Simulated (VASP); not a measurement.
Write the native input for VASP 6.6.1 that does the following.

```yaml
Task: single point
Functional: PBEsol
Potentials_or_basis: VASP PAW PBE potentials, release 64 (Ca_sv, Ba_sv, S)
Cutoff: 500 eV
k_mesh: 4 × 4 × 4
Occupations: gaussian, width 0.01 eV
Spin: no spin polarisation
Dipole_correction: no
Further_INCAR_settings: ALGO = Normal; EDIFF = 1e-06; NBANDS = 24
```

The structure of BaCaS2 lies in POSCAR:

```
BaCaS2
1.0
    2.1373611150      1.2340060151      7.0418321886
   -2.1373611150      1.2340060151      7.0418321886
    0.0000000000     -2.4680120302      7.0418321886
Ca Ba S
1 1 2
Direct
    1.0000000000      0.0000000000      0.0000000000
    0.5000000000      0.5000000000      0.5000000000
    0.2590901373      0.2590901373      0.2590901373
    0.7409098627      0.7409098627      0.7409098627
```

The input as run:

INCAR

```
SYSTEM = BaCaS2
PREC = Accurate
ENCUT = 500
EDIFF = 1E-6
ISMEAR = 0
SIGMA = 0.01
LREAL = .FALSE.
LASPH = .TRUE.
NELM = 120
ALGO = Normal
ISIF = 2
LWAVE = .FALSE.
LCHARG = .TRUE.
GGA = PS
LELF = .TRUE.
LVHAR = .TRUE.
NBANDS = 24
GGA_COMPAT = .FALSE.
```

KPOINTS

```
Automatic mesh
0
G
  4 4 4
  0 0 0
```

Potentials or basis: VASP PAW PBE potentials, release 64 (Ca_sv, Ba_sv, S).

Launch:

```bash
$ cat potpaw_PBE.64/Ca_sv/POTCAR potpaw_PBE.64/Ba_sv/POTCAR potpaw_PBE.64/S/POTCAR > POTCAR
$ mpirun -np 1 vasp_std > vasp.out
```

It gave:

```
Pressure               : -1.4 GPa
Largest force          : 0.008 eV/Å
Band gap on the k mesh : 1.92 eV (least direct gap 2.39 eV)
```

Caveat: the k points lie up to 0.43 Å⁻¹ apart; the PAW data sets were made with another functional, which shifts forces and pressure a little; spin-orbit coupling is left out, which moves the levels of the heavy elements.

Run time: 110 s on 1 thread of Intel Xeon 8259CL (shared host), peak memory 0.41 GiB.
